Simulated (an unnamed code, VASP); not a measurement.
## Re in VASP and in the unnamed code

The input POSCAR:

```
Re
1.0
    2.8432738522      0.0000000000      0.0000000000
   -1.4216369261      2.4623473859      0.0000000000
    0.0000000000      0.0000000000      4.2316859794
Re
2
Direct
    0.3333333333      0.6666666667      0.2500000000
    0.6666666667      0.3333333333      0.7500000000
```

Contents of INCAR.step1:

```
ALGO = Normal
EDIFF = 1E-4
ENCUT = 520
GGA = PE
ISMEAR = 0
LASPH = T
LCHARG = F
LREAL = F
LWAVE = T
NBANDS = 14
NELM = 100
PREC = Accurate
SIGMA = 0.15
```

File INCAR.step2:

```
ALGO = Normal
EDIFF = 1E-7
ENCUT = 520
ISIF = 2
ISMEAR = 0
ISTART = 1
LASPH = T
LCHARG = T
LELF = T
LMIXTAU = T
LREAL = F
LVHAR = T
LWAVE = F
METAGGA = R2SCAN
NBANDS = 14
NELM = 100
PREC = Accurate
SIGMA = 0.15
```

File KPOINTS:

```
k-points
0
Gamma
  21 21 12
```

Input for the unnamed code:

```yaml
crystal:
  lattice:
    - [2.8432738522, 0.0, 0.0]
    - [-1.4216369261, 2.4623473859, 0.0]
    - [0.0, 0.0, 4.2316859794]
  atoms:
    - { symbol: Re, position: [0.3333333333, 0.6666666667, 0.25] }
    - { symbol: Re, position: [0.6666666667, 0.3333333333, 0.75] }
basis:
  ecutwfc: 500
kpoints:
  mp_grid: { grid: [21, 21, 12] }
hamiltonian:
  xc: r2scan
scf:
  occupations: { method: gaussian, width: 0.15 }
output:
  forces: true
  stress: true
  eigenvalues: true
```

Alike in both runs: task single point; functional r2SCAN; k mesh 21 × 21 × 12; occupations gaussian, width 0.15 eV; no spin polarisation.

```csv
,VASP,unnamed code
version,VASP 6.6.1,unnamed code
potentials or method,"VASP PAW PBE potentials, release 64 (Re)","scalar-relativistic, plane waves, PAW"
plane-wave cutoff (eV),520,500
valence electrons in the cell,14,30
```

```csv
,VASP,unnamed code,unnamed code less VASP
gap on the k mesh at the Fermi level (eV),none,none,-
pressure (GPa),-0.4,-0.4,-0.04
"traceless stress, the component that is largest in VASP (GPa)",20.95,21.26,+0.312
```

VASP's potentials were made for PBE, not for r2SCAN. A gap of «none» marks a metal or a gap that the smearing closes. With one functional, cell and mesh, what is left measures potentials, basis and numerics. VASP's potentials hold 14 valence electrons a cell and the unnamed code's 30, so a difference there can come from the potentials and not from the codes.

Neither program's run includes spin-orbit coupling.
